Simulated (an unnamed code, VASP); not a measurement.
## One calculation of Sb, two programs

Contents of POSCAR:

```
Sb
1.0
    0.0000000000      3.2448122108      3.2448122108
    3.2448122108      0.0000000000      3.2448122108
    3.2448122108      3.2448122108      0.0000000000
Sb
2
Direct
    0.5000000000      0.5000000000      0.5000000000
    0.7500000000      0.7500000000      0.7500000000
```

The input INCAR.step1:

```
SYSTEM = Sb
PREC = Accurate ; ENCUT = 550
ISMEAR = 0 ; SIGMA = 0.1
LREAL = .False. ; LASPH = .True.
NELM = 120 ; GGA = PE
ALGO = Normal ; EDIFF = 1E-5
LWAVE = .True. ; LCHARG = .False.
GGA_COMPAT = .False. ; IBRION = 2
ISIF = 3 ; EDIFFG = -0.005
NELMIN = 4 ; NSW = 100
```

File INCAR.step2:

```
SYSTEM = Sb
PREC = Accurate ; ENCUT = 550
EDIFF = 1E-7 ; ISMEAR = 0
SIGMA = 0.1 ; LREAL = .False.
LASPH = .True. ; NELM = 120
ALGO = Normal ; ISIF = 3
LWAVE = .False. ; LCHARG = .False.
METAGGA = R2SCAN ; LMIXTAU = .True.
IBRION = 2 ; NSW = 90
EDIFFG = -0.04 ; ISTART = 1
GGA_COMPAT = .False. ; NELMIN = 4
```

Contents of KPOINTS:

```
regular mesh
0
Gamma
  4 4 4
  0 0 0
```

Input for the unnamed code:

```yaml
crystal:
  lattice:
    - [0.0, 3.2448122108, 3.2448122108]
    - [3.2448122108, 0.0, 3.2448122108]
    - [3.2448122108, 3.2448122108, 0.0]
  atoms:
    - { symbol: Sb, position: [0.5, 0.5, 0.5] }
    - { symbol: Sb, position: [0.75, 0.75, 0.75] }
basis:
  ecutwfc: 500
kpoints:
  mp_grid: { grid: [4, 4, 4] }
hamiltonian:
  xc: r2scan
scf:
  occupations: { method: gaussian, width: 0.1 }
  lower_state_search: "off"
output:
  forces: true
  stress: true
  eigenvalues: true
relax:
  adjacent_minimum: "off"
  f_tol: 0.04
  max_steps: 70
  cell: { stress_tol: 0.4 }
```

Alike in both runs: task relaxation of cell and atoms; functional r2SCAN; k mesh 4 × 4 × 4; occupations gaussian, width 0.1 eV; no spin polarisation.

```csv
,VASP,unnamed code
version,VASP 6.6.1,unnamed code
potentials or method,"VASP PAW PBE potentials, release 64 (Sb_d_GW), cutoff 550 eV","scalar-relativistic, plane waves, PAW"
valence electrons in the cell,30,30
```

The unnamed code gave:

* gap on the k mesh at the Fermi level, each at its own relaxed structure (eV): none
* relaxed volume (Å³/atom): 40.48
* relaxed length of the cell vector where the two differ most in proportion (Å): 4.856

Problem. Which values does VASP return?

Solution. gap on the k mesh at the Fermi level, each at its own relaxed structure (eV): none; relaxed volume (Å³/atom): 40.97; relaxed length of the cell vector where the two differ most in proportion (Å): 4.875.

VASP's potentials were made for PBE, not for r2SCAN. A gap of «none» marks a metal or a gap that the smearing closes.

The k mesh is coarse, so the values compare programs but aren't converged. Spin-orbit coupling is off throughout. Noted on VASP's run: the volume moved by over 15 %.
